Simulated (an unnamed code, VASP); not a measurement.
**Ga3O: VASP beside the unnamed code**

```
Ga O
1.0
     4.01801    0.00000    0.00000
     0.00000    4.01801    0.00000
     0.00000    0.00000    4.01801
Ga O
3 1
Cartesian
  0.0000 2.0090 2.0090
  2.0090 0.0000 2.0090
  2.0090 2.0090 0.0000
  0.0000 0.0000 0.0000
```

Alike in both runs: task relaxation of cell and atoms; functional PBE; k mesh 12 × 12 × 12; occupations gaussian, width 0.1 eV; no spin polarisation.

|  | VASP | unnamed code |
| --- | --- | --- |
| version | VASP 6.6.1 | unnamed code |
| potentials or method | VASP PAW PBE potentials, release 64 (Ga_d, O) | scalar-relativistic, plane waves, PAW |
| plane-wave cutoff (eV) | 600 | 420 |
| valence electrons in the cell | 45 | 45 |

```csv
,VASP,unnamed code,unnamed code less VASP
"gap on the k mesh at the Fermi level, each at its own relaxed structure (eV)",none,none,-
relaxed volume (Å³/atom),16.07,16.06,-0.012
relaxed length of the cell vector where the two differ most in proportion (Å),4.006,4.005,-0.0010
```

A gap of «none» marks a metal or a gap that the smearing closes.

How long it took:

- unnamed code: 38 s of wall time on 1 thread of an Arm Neoverse V1, started by `dft run input.yaml --threads 1 --pin off --max-ram 2560MiB --backend cpu --events-out ev --progress --plain --runs-dir out`.

Each time is that of a single run on a shared host, so it is rough. The unnamed code's time covers its whole relaxation, of 4 steps. The unnamed code was a development build.
